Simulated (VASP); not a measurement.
TaSn:

```
Ta Sn
1.0
     0.00000    2.82730    2.82730
     2.82730    0.00000    2.82730
     2.82730    2.82730    0.00000
Ta Sn
1 1
Cartesian
  0.0000 0.0000 0.0000
  2.8273 2.8273 2.8273
```

- Program: VASP 6.6.1
- Task: relaxation of cell and atoms
- Functional: PBEsol
- Potentials or basis: VASP PAW PBE potentials, release 64 (Ta_pv, Sn_d)
- Cutoff: 500 eV
- k mesh: 10 × 10 × 10
- Occupations: fermi-dirac, width 0.1 eV
- Spin: no spin polarisation

At the start: pressure -4.8 GPa; volume 22.60 Å³/atom.

Q: How do energy, volume and symmetry change on relaxing?

A: Over 3 steps the energy falls by 14.6 meV/atom and the volume is 21.68 Å³/atom (-4.1 %); space group Fm-3m (No. 225, to 0.1 Å) before and after.

Step by step:
```
step  energy change (eV)  largest force (eV/Å)  pressure (GPa)  volume (Å³)
   1              0.0000                0.0000           -4.83        45.20
   2              0.0318                0.0000            8.40        40.88
   3             -0.0292                0.0000           -0.08        43.37
```

Final structure:
```
Ta Sn
1.0
     0.00000    2.78850    2.78850
     2.78850    0.00000    2.78850
     2.78850    2.78850    0.00000
Ta Sn
1 1
Direct
  0.00000 0.00000 0.00000
  0.50000 0.50000 0.50000
```

Caveat: the PAW data sets were made with another functional, which shifts forces and pressure a little.

The PBEsol cell relaxation behind this (2 atoms in its input) took 80 s (wall time) on one MPI rank of Intel Xeon (Emerald Rapids). Command: `mpirun -np 1 vasp_std > vasp.out`. The host was shared with other jobs.
